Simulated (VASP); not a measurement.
Li2O, 3 atoms in the cell. It takes space group I4mm (No. 107, tetragonal). Conventional cell: a = 3.266 Å, b = 3.266 Å, c = 4.619 Å, α = 90.00°, β = 90.00°, γ = 90.00°. Within 2.5 Å of Li (site symmetry 2mm) lie 4 O at 1.86 to 2.16 Å and 6 Li at 2.31 Å. O (site symmetry 4mm) has 8 Li at 1.86 to 2.16 Å within 2.5 Å.  This cell differs from its parent crystal: all O atoms moved +0.263 Å, as atom 3 along Cartesian [0 0 1].

| Property | Result |
| --- | --- |
| Program | VASP 6.6.1 |
| Task | single point |
| Functional | PBEsol |
| Potentials or basis | VASP PAW PBE potentials, release 64 (Li_sv, O) |
| Cutoff | 750 eV |
| k mesh | 8 × 8 × 8 |
| Occupations | gaussian, width 0.05 eV |
| Spin | no spin polarisation |
| Dipole correction | no |
| Further INCAR settings | ALGO = Normal; EDIFF = 1e-06; NBANDS = 13 |

Potentials or basis: VASP PAW PBE potentials, release 64 (Li_sv, O).

The run is started by

```bash
$ cat potpaw_PBE.64/Li_sv/POTCAR potpaw_PBE.64/O/POTCAR > POTCAR
$ mpirun -np 1 vasp_std > vasp.out
```

Hardware: 1 thread of Intel Xeon 8259CL (shared host).

**Question.** How long does it take, and how much memory?

**Answer.** Run time: 52 s on 1 thread of Intel Xeon 8259CL, on a shared host, peak memory 0.14 GiB. Counts: scf iterations 12, k points 59.
